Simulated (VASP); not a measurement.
Runs of VASP 6.6.1 on CaO. The structure is that of space group Fm-3m (No. 225), or close to it. The cells are those of the table. 

| level | potentials or basis | cell | k mesh | cutoff (eV) | grid for exact exchange (PRECFOCK) | share of exact exchange | gap on the mesh (eV) | pressure (GPa) |
| --- | --- | --- | --- | --- | --- | --- | --- | --- |
| r2SCAN | VASP PAW PBE potentials, release 64 (Ca_sv, O_h) | a = 3.353 Å, angles 60.0°, 2 atoms | 10 × 10 × 10 | 1480 | - | - | 4.18 | (b) |
| r2SCAN | VASP PAW PBE potentials, release 64 (Ca_sv, O) | a = 3.444 Å, angles 60.0°, 2 atoms | 10 × 10 × 10 | 520 | - | - | 4.20 | (a) |
| r2SCAN+D3(BJ) | VASP PAW PBE potentials, release 64 (Ca_sv, O_h) | a = 3.330 Å, angles 60.0°, 2 atoms | 10 × 10 × 10 | 1480 | - | - | 4.17 | 6.6 |
| r2SCAN | VASP PAW PBE potentials, release 64 (Ca_sv, O) | a = 3.466 Å, angles 60.0°, 2 atoms | 10 × 10 × 10 | 520 | - | - | 4.20 | -5.9 |
| PBE-based global hybrid with 35 % exact exchange | VASP PAW PBE potentials, release 64 (Ca_sv, O) | a = 3.399 Å, angles 60.0°, 2 atoms | 6 × 6 × 6 | 520 | Normal | 0.35 | (c) | -1.0 |
| r2SCAN | VASP PAW PBE potentials, release 64 (Ca_sv, O_h) | a = 3.330 Å, angles 60.0°, 2 atoms | 10 × 10 × 10 | 1480 | - | - | 4.17 | 8.4 |

Alike in all rows: no spin polarisation.

Q: Estimate the missing entries.

A: (a) -4.1; (b) 5.3; (c) 7.05.

Caveats: the PAW data sets were made with another functional, which shifts forces and pressure a little; the cell stands under pressure (at least some runs); the cell stands under tension (at least some runs).

A k mesh can miss the band edges.

Timing: 6 timed runs behind this (inputs of 2 atoms) needed 48 s to 23 min of wall time each (median 5.5 min), on one MPI rank of various Intel Xeon processors. Among them: r2SCAN single point (4 runs), 48 s to 9.2 min each; r2SCAN+D3(BJ) single point, 4.6 min. Launch command: `mpirun -np 1 vasp_std > vasp.out`. This isn't a like-for-like benchmark. The hosts were shared with other jobs.
